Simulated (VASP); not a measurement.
Write the native input for VASP 6.6.1 that does the following.

```yaml
Task: relaxation of cell and atoms
Functional: PBEsol
Potentials_or_basis: VASP PAW PBE potentials, release 64 (Li_sv, H)
Cutoff: 750 eV
k_mesh: 10 × 10 × 10
Occupations: gaussian, width 0.01 eV
Spin: no spin polarisation
Dipole_correction: no
Further_INCAR_settings: ALGO = Normal; EDIFF = 1e-07; IBRION = 2; EDIFFG = -0.001; NSW = 80; ISIF = 3
```

The structure of LiH lies in POSCAR:

```
LiH
1.0
    0.0000000000      1.9903978957      1.9903978957
    1.9903978957      0.0000000000      1.9903978957
    1.9903978957      1.9903978957      0.0000000000
Li H
1 1
Direct
    0.0000000000      0.0000000000      0.0000000000
    0.5000000000      0.5000000000      0.5000000000
```

These files were run (other wordings do the same):

INCAR

```
PREC = Accurate
ENCUT = 750
EDIFF = 1E-7
ISMEAR = 0
SIGMA = 0.01
LREAL = F
LASPH = T
NELM = 120
ALGO = Normal
ISIF = 3
LWAVE = F
LCHARG = F
GGA = PS
IBRION = 2
NSW = 80
EDIFFG = -0.001
GGA_COMPAT = F
NELMIN = 4
```

KPOINTS

```
Automatic mesh
0
Gamma
  10 10 10
```

Potentials or basis: VASP PAW PBE potentials, release 64 (Li_sv, H).

Run with:

```bash
$ cat potpaw_PBE.64/Li_sv/POTCAR potpaw_PBE.64/H/POTCAR > POTCAR
$ mpirun -np 1 vasp_std > vasp.out
```

Results of the run:

The relaxed volume is 7.86 Å³/atom. The relaxed cell is a = 2.812 Å, b = 2.812 Å, c = 2.812 Å, α = 60.00°, β = 60.00°, γ = 60.00° and the space group after relaxing (to 0.1 Å) is Fm-3m (No. 225). The energy gained by relaxing is 0.0 meV/atom, the ionic steps are 3 and the pressure after relaxing is 0.0 GPa. The band gap on the k mesh is 2.73 eV.

Caveat: the PAW data sets were made with another functional, which shifts forces and pressure a little.

It took 33 s on 1 thread of Intel Xeon 8259CL, on a shared host, peak memory 0.15 GiB.
